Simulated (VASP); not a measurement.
Crystal: Zn4Se3S.

```
CELL_PARAMETERS angstrom
-2.75350 2.75350 5.50700
2.75350 -2.75350 5.50700
2.75350 2.75350 -5.50700
ATOMIC_POSITIONS crystal
Zn 0.87500 0.37500 0.00000
Zn 0.37500 0.87500 0.00000
Zn 0.12500 0.12500 0.50000
Zn 0.62500 0.62500 0.50000
Se 0.75000 0.25000 0.50000
Se 0.25000 0.75000 0.50000
Se 0.00000 0.00000 0.00000
S 0.50000 0.50000 0.00000
```

| Quantity | Value |
| --- | --- |
| Program | VASP 6.6.1 |
| Task | relaxation of cell and atoms |
| Functional | PBE |
| Potentials or basis | VASP PAW PBE potentials, release 64 (Zn, Se, S) |
| Cutoff | 600 eV |
| k mesh | 4 × 4 × 4 |
| Occupations | gaussian, width 0.1 eV |
| Spin | no spin polarisation |

At the start: pressure 6.4 GPa; volume 20.88 Å³/atom.

How do energy, volume and symmetry change on relaxing?

Over 6 steps the energy falls by 46.4 meV/atom and the volume is 22.69 Å³/atom (+8.7 %); space group I-42m (No. 121, to 0.1 Å) before and after.

Step by step:
| step | energy change (eV) | largest force (eV/Å) | pressure (GPa) | volume (Å³) |
| --- | --- | --- | --- | --- |
| 1 | 0.0000 | 0.6910 | 6.41 | 167.01 |
| 2 | -0.3095 | 0.2888 | -1.79 | 188.03 |
| 3 | -0.3325 | 0.3640 | -0.33 | 183.18 |
| 4 | -0.3550 | 0.2422 | -0.21 | 182.58 |
| 5 | -0.3712 | 0.0447 | 0.14 | 181.41 |
| 6 | -0.3713 | 0.0381 | 0.10 | 181.52 |

Final structure:
```cif
data_structure
_symmetry_space_group_name_H-M 'P 1'
_symmetry_Int_Tables_number 1
_cell_length_a 6.9341
_cell_length_b 6.9341
_cell_length_c 6.9341
_cell_angle_alpha 131.803
_cell_angle_beta 131.803
_cell_angle_gamma 70.541
_cell_volume 181.52
loop_
_atom_site_label
_atom_site_type_symbol
_atom_site_fract_x
_atom_site_fract_y
_atom_site_fract_z
_atom_site_occupancy
Zn1 Zn 0.86342 0.37947 0.00000 1
Zn2 Zn 0.37947 0.86342 0.00000 1
Zn3 Zn 0.13658 0.13658 0.51605 1
Zn4 Zn 0.62053 0.62053 0.48395 1
Se1 Se 0.75000 0.25000 0.50000 1
Se2 Se 0.25000 0.75000 0.50000 1
Se3 Se 0.00000 0.00000 0.00000 1
S1 S 0.50000 0.50000 0.00000 1
```

Run time: the PBE cell relaxation behind this (8 atoms in its input) took 8.5 min of wall time on one MPI rank of Intel Xeon 6975P-C (Granite Rapids). Launch command: `mpirun -np 1 vasp_std > vasp.out`. The host was shared with other jobs, which can slow a run.
